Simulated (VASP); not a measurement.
# NaTe2 in VASP: notebook, part 2 of 2

VASP 6.6.1. Earlier steps stand in the parts before.

## (5) Single point, PBE

Input file INCAR:

```
SYSTEM = NaTe2
ALGO = Normal
EDIFF = 1E-7
ENCUT = 520
GGA = PE
ISIF = 2
ISMEAR = 0
LASPH = .True.
LCHARG = .False.
LREAL = .False.
LWAVE = .False.
NBANDS = 28
NELM = 100
PREC = Accurate
SIGMA = 0.1
```

Input file KPOINTS:

```
k-points
0
Gamma
  8 8 4
  0 0 0
```

Input file POSCAR:

```
NaTe2
1.0
    3.1810724146     -3.1814087309      0.0097110216
    3.1810724146      3.1814087309      0.0097110216
   -0.0588992200      0.0000000000      9.9609015164
Na Te
2 4
Direct
    0.9993794230      0.0006205770      0.5000000000
   -0.0001748236      1.0001748236      0.0000000000
    0.9992699552      0.5004640776      0.7500341409
   -0.0004955056      0.5007026439      0.2500170355
    0.4992973561      1.0004955056      0.7499829645
    0.4995359224      0.0007300448      0.2499658591
```

Potentials or basis: VASP PAW PBE potentials, release 64 (Na_pv, Te).

On the command line:

```bash
cat potpaw_PBE.64/Na_pv/POTCAR potpaw_PBE.64/Te/POTCAR > POTCAR
mpirun -np 1 vasp_std > vasp.out
```

OUTCAR:

```text
SYSTEM = NaTe2
   EDIFF = 1E-7
   ENCUT = 520
   GGA = PE
   ISIF = 2
   ISMEAR = 0
   LASPH = .True.
   LREAL = .False.
   NELM = 100
   PREC = Accurate

 ion  position               nearest neighbor table
   1  0.999  0.001  0.500-
   2  1.000  0.000  0.000-
   3  0.999  0.500  0.750-   5 3.18   5 3.18   5 3.18   5 3.18
   4  1.000  0.501  0.250-   6 3.18   6 3.18   6 3.18   6 3.18
   5  0.499  0.000  0.750-   3 3.18   3 3.18   3 3.18   3 3.18
   6  0.500  0.001  0.250-   4 3.18   4 3.18   4 3.18   4 3.18

  LATTYP: Found a base centered monoclinic cell.
 ALAT       =     6.3621744745
 B/A-ratio  =     1.0001010641
 C/A-ratio  =     1.5656715627
 COS(beta)  =    -0.0028602269

  Lattice vectors:

 A1 = (   3.1810724146,  -3.1814087309,   0.0097110216)
 A2 = (   3.1810724146,   3.1814087309,   0.0097110216)
 A3 = (  -0.0588992200,   0.0000000000,   9.9609015164)

Analysis of symmetry for initial positions (statically):
=====================================================================
 Subroutine PRICEL returns:
 Original cell was already a primitive cell.

 Routine SETGRP: Setting up the symmetry group for a
 base centered monoclinic supercell.

 Subroutine GETGRP returns: Found  2 space group operations
 (whereof  2 operations were pure point group operations)
 out of a pool of  4 trial point group operations.

The static configuration has the point symmetry C_2 .

Analysis of symmetry for dynamics (positions and initial velocities):
=====================================================================
 Subroutine PRICEL returns:
 Original cell was already a primitive cell.

 Routine SETGRP: Setting up the symmetry group for a
 base centered monoclinic supercell.

 Subroutine GETGRP returns: Found  2 space group operations
 (whereof  2 operations were pure point group operations)
 out of a pool of  4 trial point group operations.

The dynamic configuration has the point symmetry C_2 .

 Subroutine INISYM returns: Found  2 space group operations
 (whereof  2 operations are pure point group operations),
 and found     1 'primitive' translations

----------------------------------------------------------------------------------------

                                     Primitive cell

  volume of cell :     201.6181

  direct lattice vectors                    reciprocal lattice vectors
     3.181072415 -3.181408731  0.009711022     0.157176860 -0.157163082  0.000929393
     3.181072415  3.181408731  0.009711022     0.157176860  0.157163082  0.000929393
    -0.058899220  0.000000000  9.960901516    -0.000306468  0.000000000  0.100390707

  length of vectors
     4.498964050  4.498964050  9.961075652     0.222273848  0.222273848  0.100391175

  position of ions in fractional coordinates (direct lattice)
     0.999379423  0.000620577  0.500000000
     0.999825176  0.000174824  0.000000000
     0.999269955  0.500464078  0.750034141
     0.999504494  0.500702644  0.250017036
     0.499297356  0.000495506  0.749982964
     0.499535922  0.000730045  0.249965859

  ion indices of the primitive-cell ions
   primitive index   ion index
                 1           1
                 2           2
                 3           3
[... 32 lines left out ...]
  0.000000  0.000000  0.000000      1.000000
  0.125000  0.000000  0.000000      4.000000
  0.250000  0.000000  0.000000      4.000000
  0.375000  0.000000  0.000000      4.000000
  0.500000  0.000000  0.000000      2.000000
  0.125000  0.125000  0.000000      2.000000
[... 16 lines left out ...]
  0.125000 -0.000000  0.250000      4.000000
  0.250000  0.000000  0.250000      4.000000
 [... further k-points ...]
   k-points           NKPTS =     78   k-points in BZ     NKDIM =     78   number of bands    NBANDS=     28
   number of dos      NEDOS =    301   number of ions     NIONS =      6
   total plane-waves  NPLWV = 103680
   dimension x,y,z NGX =    36 NGY =   36 NGZ =   80
   dimension x,y,z NGXF=    72 NGYF=   72 NGZF=  160
   ions per type =               2   4
   NGX,Y,Z   is equivalent  to a cutoff of  13.30, 13.30, 13.35 a.u.
   NGXF,Y,Z  is equivalent  to a cutoff of  26.61, 26.61, 26.70 a.u.
 SYSTEM =  NaTe2
   PREC   = accura    normal or accurate (medium, high low for compatibility)
   ISTART =      0    job   : 0-new  1-cont  2-samecut
   ICHARG =      2    charge: 1-file 2-atom 10-const
   ISPIN  =      1    spin polarized calculation?
   LNONCOLLINEAR =      F non collinear calculations
   LSORBIT =      F    spin-orbit coupling
   LASPH  =      T    aspherical Exc in radial PAW
   ENCUT  =  520.0 eV  38.22 Ry    6.18 a.u.   8.37  8.37 18.52*2*pi/ulx,y,z
   NELM   =    100;   NELMIN=  2; NELMDL= -5     # of ELM steps
   EDIFF  = 0.1E-06   stopping-criterion for ELM
   LREAL  =      F    real-space projection
   EDIFFG = 0.1E-05   stopping-criterion for IOM
   NSW    =      0    number of steps for IOM
   IBRION =     -1    ionic relax: 0-MD 1-quasi-New 2-CG
   NFREE  =      0    steps in history (QN), initial steepest desc. (CG)
   ISIF   =      2    stress and relaxation
   ISYM   =      2    0-nonsym 1-usesym 2-fastsym
   POTIM  = 0.5000    time-step for ionic-motion
   TEBEG  =    0.0;   TEEND  =   0.0 temperature during run
   PSTRESS=    0.0 pullay stress
   NELECT =      38.0000    total number of electrons
   NUPDOWN=      -1.0000    fix difference up-down
   EMIN   =  10.00;   EMAX   =-10.00  energy-range for DOS
   EFERMI =   0.00;   METHOD = LEGACY
   ISMEAR =     0;   SIGMA  =   0.10  broadening in eV -4-tet -1-fermi 0-gaus
   EFERMI_NEDOS =   21; number of points for ismear=-14 and -15
   IALGO  =     38    algorithm
   IMIX   =      4    mixing-type and parameters
     AMIX     =   0.40;   BMIX     =  1.00
     AMIX_MAG =   1.60;   BMIX_MAG =  1.00
  volume/ion in A,a.u.               =      33.60       226.76
  Fermi-wavevector in a.u.,A,eV,Ry     =   0.938627  1.773747 11.987004  0.881020
  Thomas-Fermi vector in A             =   2.065857
   LORBIT       =      0    0 simple, 1 ext, 2 COOP (PROOUT), +10 PAW based schemes
   GGA     = PE    functional components
   LHFCALC =     F    Hartree Fock is set to
   AEXX    =    0.0000 exact exchange contribution
   IVDW    =     0    specifies the selected vdW correction
   LEPSILON=     F    determine dielectric tensor
   LRPA    =     F    only Hartree local field effects (RPA)
 non-spin polarized calculation
 Gauss-broadening in eV      SIGMA  =   0.10
  energy-cutoff  :      520.00
  volume of cell :      201.62
 maximum number of plane-waves:      5460
 NGX is ok and might be reduce to    36

 number of electron      37.9999971 magnetization

 Free energy of the ion-electron system (eV)
  ---------------------------------------------------
  ext. energy  EPLUGINS =         0.00000000
  ---------------------------------------------------
  free energy    TOTEN  =       -17.99878587 eV

  energy without entropy =      -17.98999955  energy(sigma->0) =      -17.99439271

 E-fermi :   3.7864     XC(G=0):  -8.1393

 val. band max:        3.7548874407   @ k =   0.5000   0.1250   0.5000
 cond. band min:       3.7885754896   @ k =   0.5000   0.1250   0.2500
 fundamental gap:      0.0336880489
 Fermi energy:         3.7864491794

 k-point     1 :       0.0000    0.0000    0.0000
  band No.  band energies     occupation
      1     -20.5011      2.00000
      2     -20.4997      2.00000
      3     -20.4996      2.00000
      4     -20.4993      2.00000
      5     -20.4993      2.00000
      6     -20.4992      2.00000
[... 733 lines left out ...]
     27       8.8101      0.00000
     28       9.3463      0.00000

 [... further k-points ...]

------------------------ aborting loop because EDIFF is reached ----------------------------------------

  FORCE on cell =-STRESS in cart. coord.  units (eV):
  Direction    XX          YY          ZZ          XY          YZ          ZX
  --------------------------------------------------------------------------------------
  -------------------------------------------------------------------------------------
  Total       -0.0136618     -0.0245970      0.0079990      0.0000000      0.0000000      0.0155808
  in kB       -0.1085647     -0.1954624      0.0635648      0.0000000      0.0000000      0.1238143
  external PRESSURE =      -0.0801541 kB  Pullay stress =       0.0000000 kB

 VOLUME and BASIS-vectors are now :
 -----------------------------------------------------------------------------
  energy-cutoff  :      520.00
  volume of cell :      201.62
      direct lattice vectors                 reciprocal lattice vectors
     3.181072415 -3.181408731  0.009711022     0.157176860 -0.157163082  0.000929393
     3.181072415  3.181408731  0.009711022     0.157176860  0.157163082  0.000929393
    -0.058899220  0.000000000  9.960901516    -0.000306468  0.000000000  0.100390707

 POSITION                                       TOTAL-FORCE (eV/Angst)
 -----------------------------------------------------------------------------------
      3.15162     -3.17746      4.99016         0.000000      0.000015     -0.000000
      3.18107     -3.18030      0.00971         0.000000      0.001335      0.000000
      4.72659     -1.58691      7.48558         0.000269     -0.000014     -0.000671
      4.75754     -1.58689      2.50496        -0.000049     -0.000661     -0.000395
      1.54570     -1.58689      7.47536         0.000049     -0.000661      0.000395
      1.57666     -1.58691      2.49474        -0.000269     -0.000014      0.000671
 -----------------------------------------------------------------------------------
    total drift:                                0.000000      0.000313      0.000000

  FREE ENERGIE OF THE ION-ELECTRON SYSTEM (eV)
  ---------------------------------------------------
  free  energy   TOTEN  =       -17.9987858685 eV

  energy  without entropy=      -17.9899995505  energy(sigma->0) =      -17.99439271
```

OSZICAR:

```text
N       E                     dE             d eps       ncg     rms          rms(c)
DAV:   1     0.263167510318E+03    0.26317E+03   -0.15940E+04  4704   0.118E+03
DAV:   2     0.641064124607E+01   -0.25676E+03   -0.24546E+03  5012   0.266E+02
DAV:   3    -0.172659659099E+02   -0.23677E+02   -0.23246E+02  5676   0.894E+01
DAV:   4    -0.180644570515E+02   -0.79849E+00   -0.79598E+00  5544   0.156E+01
DAV:   5    -0.180886809034E+02   -0.24224E-01   -0.24222E-01  6288   0.280E+00    0.101E+01
DAV:   6    -0.180122440204E+02    0.76437E-01   -0.62714E-02  5164   0.134E+00    0.646E+00
DAV:   7    -0.179984884970E+02    0.13756E-01   -0.14924E-01  4736   0.186E+00    0.371E-01
DAV:   8    -0.179974610226E+02    0.10275E-02   -0.10337E-02  4816   0.568E-01    0.144E-01
DAV:   9    -0.179981211000E+02   -0.66008E-03   -0.51948E-04  5344   0.132E-01    0.753E-02
DAV:  10    -0.179986850066E+02   -0.56391E-03   -0.52114E-04  4652   0.929E-02    0.219E-02
DAV:  11    -0.179987666503E+02   -0.81644E-04   -0.69134E-05  4820   0.337E-02    0.126E-02
DAV:  12    -0.179987848897E+02   -0.18239E-04   -0.26282E-05  4676   0.187E-02    0.169E-03
DAV:  13    -0.179987856593E+02   -0.76958E-06   -0.10116E-06  4856   0.501E-03    0.202E-03
DAV:  14    -0.179987857870E+02   -0.12768E-06   -0.10025E-07  4088   0.138E-03    0.699E-04
DAV:  15    -0.179987858685E+02   -0.81464E-07   -0.16272E-08  3492   0.802E-04
   1 F= -.17998786E+02 E0= -.17994393E+02  d E =-.878632E-02
```

It took 3.9 min on 1 thread of Intel Xeon 6975P-C (Granite Rapids), shared host; peak memory 0.53 GiB.

Results:

| Item | Value |
| --- | --- |
| Free energy | -17.9988 eV |
| Pressure | 0.0 GPa |
| Band gap on the k mesh | zero (bands 19 and 20 overlap by 4.49 eV) |

Caveat: spin-orbit coupling is left out, which moves the levels of the heavy elements.

## (6) Summary

```tsv
cell	k mesh	smearing	gap on the mesh (eV)	pressure (GPa)
a = 4.497, b = 4.497, c = 5.003 Å, angles 90.2, 90.2, 90.0°, 3 atoms, atomic positions A	4 × 4 × 4	gaussian 0.1 eV	none	0.1
a = 4.497, b = 4.497, c = 9.979 Å, 6 atoms, atomic positions B	6 × 6 × 2	gaussian 0.2 eV	none	0.0
a = 4.497, b = 4.497, c = 4.989 Å, 3 atoms, atomic positions A	10 × 10 × 10	gaussian 0.1 eV	none	0.0
a = 4.499, b = 4.499, c = 9.961 Å, angles 90.1, 90.1, 90.0°, 6 atoms, atomic positions C	8 × 8 × 4	gaussian 0.1 eV	none	0.0
```

Alike in all rows: task single point; level PBE; potentials or basis VASP PAW PBE potentials, release 64 (Na_pv, Te); no spin polarisation; cutoff (eV) 520.

Caveats: spin-orbit coupling is left out, which moves the levels of the heavy elements; an odd number of electrons without spin polarisation forces a metal (at least some runs); a magnetic or distorted state may lie lower (at least some runs).

Total energies depend on the potentials used, so only differences within one code and one set of settings carry meaning.

The gap in the log of VASP goes by the Fermi energy; the results here count the filled bands.